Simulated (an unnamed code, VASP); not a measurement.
CoSi2: VASP beside the unnamed code

```
CELL_PARAMETERS angstrom
0.00000 2.67994 2.61294
2.67994 0.00000 2.61294
2.67994 2.67994 0.00000
ATOMIC_POSITIONS crystal
Co 0.00000 0.00000 0.00000
Si 0.25000 0.25000 0.25000
Si 0.75000 0.75000 0.75000
```

Change from the starting cell: strain +0.000 along x and y, -0.025 along z, atoms carried along.

Alike in both runs: task single point; functional PBE; k mesh 16 × 16 × 16; occupations gaussian, width 0.15 eV; no spin polarisation.

|  | VASP | unnamed code |
| --- | --- | --- |
| version | VASP 6.6.1 | unnamed code |
| potentials or method | VASP PAW PBE potentials, release 64 (Co, Si) | scalar-relativistic, plane waves, PAW |
| plane-wave cutoff (eV) | 520 | 420 |
| valence electrons in the cell | 17 | 25 |

```tsv
	VASP	unnamed code	unnamed code less VASP
gap on the k mesh at the Fermi level (eV)	none	none	-
pressure (GPa)	4.6	4.9	+0.25
traceless stress, the component that is largest in VASP (GPa)	1.72	1.72	+0.004
```

A gap of «none» marks a metal or a gap that the smearing closes. VASP's potentials hold 17 valence electrons a cell and the unnamed code's 25, so a difference there can come from the potentials and not from the codes.

Cost of the runs:

|  | VASP | unnamed code |
| --- | --- | --- |
| wall time | not given | 13 s |
| run on | 1 core | 2 threads |
| processor | Intel Xeon 6975P-C (Granite Rapids) | Intel Xeon at 2.5 GHz (Skylake/Cascade Lake) |
| launch command | `mpirun -np 1 vasp_std > vasp.out` | `dft run input.yaml --threads 2 --pin off --max-ram 5120MiB --backend cpu --events-out ev --progress --plain --runs-dir out` |

Each time is that of a single run on a host shared with other jobs, which can slow it. A run may also have computed things that aren't shown. The unnamed code was a development build.
